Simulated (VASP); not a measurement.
## TiS2: single point with LDA

System: TiS2, a slab with vacuum.

```
CELL_PARAMETERS angstrom
3.32787 0.00000 0.00000
-1.66394 2.88202 0.00000
0.00000 0.00000 20.86000
ATOMIC_POSITIONS crystal
S 0.33333 0.66667 0.35683
S 0.66667 0.33333 0.49259
Ti 0.00000 0.00000 0.42442
```

```
Program                : VASP 6.6.1
Task                   : single point
Functional             : LDA
Potentials or basis    : VASP PAW LDA potentials, release 64 (S, Ti_sv)
Cutoff                 : 400 eV
k mesh                 : 12 × 12 × 1
Occupations            : gaussian, width 0.04 eV
Spin                   : no spin polarisation
Dipole correction      : yes
Further INCAR settings : ALGO = Normal; EDIFF = 1e-06; NBANDS = 19; NELMDL = -8
```

| Quantity | Value |
| --- | --- |
| Largest force | 0.091 eV/Å |
| Band gap on the k mesh | zero (bands 12 and 13 overlap by 0.25 eV) |

Forces on the atoms (eV/Å):
```
S    0.000  0.000 -0.020
S    0.000  0.000 -0.071
Ti   0.000  0.000  0.091
```

Levels at points of the mesh, in eV from the Fermi level:
```
           k point  band 9  band 10  band 11  band 12  band 13  band 14  band 15  band 16
(0.00, 0.00, 0.00)   -2.73    -1.52     0.24     0.24     0.50     0.50     1.08     3.94
(0.50, 0.00, 0.00)   -2.98    -2.74    -1.95    -1.25     0.00     1.69     2.13     3.93
```

Run time: 68 s on 1 thread of Intel(R) Xeon(R) Processor (Emerald Rapids), on a shared host, peak memory 0.23 GiB.
